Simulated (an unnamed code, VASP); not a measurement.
One calculation of ZrTaN, two programs

```
CELL_PARAMETERS angstrom
3.33639 0.00000 0.00000
0.00000 3.33639 0.00000
0.00000 0.00000 7.86963
ATOMIC_POSITIONS crystal
Zr 0.00000 0.50000 0.64159
Zr 0.50000 0.00000 0.35841
Ta 0.50000 0.00000 0.90970
Ta 0.00000 0.50000 0.09030
N 0.00000 0.50000 0.35904
N 0.50000 0.00000 0.64096
```

Alike in both runs: functional PBE; k mesh 12 × 12 × 6; occupations fermi-dirac, width 0.15 eV; no spin polarisation.

The unnamed code relaxed the structure, and its values are those at the end. VASP's run is a single point on that final structure, the one shown.

|  | VASP | unnamed code |
| --- | --- | --- |
| version | VASP 6.6.1 | unnamed code |
| potentials or method | VASP PAW PBE potentials, release 64 (Zr_sv, Ta_pv, N) | scalar-relativistic, plane waves, PAW |
| plane-wave cutoff (eV) | 600 | 420 |
| valence electrons in the cell | 56 | 60 |

|  | VASP | unnamed code | unnamed code less VASP |
| --- | --- | --- | --- |
| gap on the k mesh at the Fermi level (eV) | none | none | - |
| pressure (GPa) | 0.2 | 0.0 | -0.16 |
| rms of the force components (eV/Å) | 0.014 | 0.000 | -0.0136 |

A gap of «none» marks a metal or a gap that the smearing closes. The functional is the same, so the differences come from potentials, cutoffs and numerics. VASP's potentials hold 56 valence electrons a cell and the unnamed code's 60, so a difference there can come from the potentials and not from the codes.

Spin-orbit coupling is off throughout.

Run times:

|  | unnamed code | VASP |
| --- | --- | --- |
| wall time | 236 s | not given |
| run on | 1 thread | 1 core |
| processor | Arm Neoverse V1 | AMD EPYC 9755 |
| launch command | `dft run input.yaml --threads 1 --pin off --max-ram 2560MiB --backend cpu --events-out ev --progress --plain --runs-dir out` | `mpirun -np 1 vasp_std > vasp.out` |

Each time is that of a single run on a shared host, so it is rough. The unnamed code's time covers its whole relaxation, of 10 steps. The unnamed code was a development build.
